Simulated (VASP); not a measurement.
GdN:

```
Gd N
1.0
     0.00000    2.49950    2.49950
     4.99900    2.49950    2.49950
     4.99900    4.99900    0.00000
Gd N
2 2
Direct
  0.50000 0.50000 0.00000
  0.50000 0.50000 0.50000
  0.00000 0.00000 0.00000
  0.00000 0.00000 0.50000
```

Base run:

- Program: VASP 6.6.1
- Functional: PBEsol
- Potentials or basis: VASP PAW PBE potentials, release 64 (Gd, N)
- Cutoff: 600 eV
- k mesh: 7 × 7 × 7
- Occupations: gaussian, width 0.05 eV
- Spin: collinear spin, antiferromagnetic start
- Starting moments: [7.0, -7.0, 0.0, 0.0] μB

Its results: band gap on the k mesh zero (filled and empty bands overlap); pressure -6.0 GPa; net moment 0.00 μB per cell; site moments Gd +6.77, -6.77; N +0.03, -0.03 μB.

Q: The run is repeated on the same cell with these changes: spin from collinear spin, antiferromagnetic start to collinear spin; moments at the start from [7.0, -7.0, 0.0, 0.0] to [6.87, 6.87, -0.1, -0.1]. What comes out?

A: Band gap on the k mesh zero (filled and empty bands overlap); pressure -6.8 GPa; net moment 14.00 μB per cell; site moments Gd +6.81; N -0.09 μB.

Caveats: the cell stands under tension; the PAW data sets were made with another functional, which shifts forces and pressure a little; spin-orbit coupling is left out, which moves the levels of the heavy elements; semilocal functionals describe open f shells poorly, which spoils levels, moments and volumes; the antiferromagnetic order is the one typed at the start, and another may lie lower (at least some runs).

Timing: of two timed runs behind this (PBEsol single point; inputs of 4 atoms), the shorter took 48 min of wall time and the longer 61 min, on one MPI rank of virtual AMD Turin. Launch command: `mpirun -np 1 vasp_std > vasp.out`. The hosts were shared, so the times are rough.
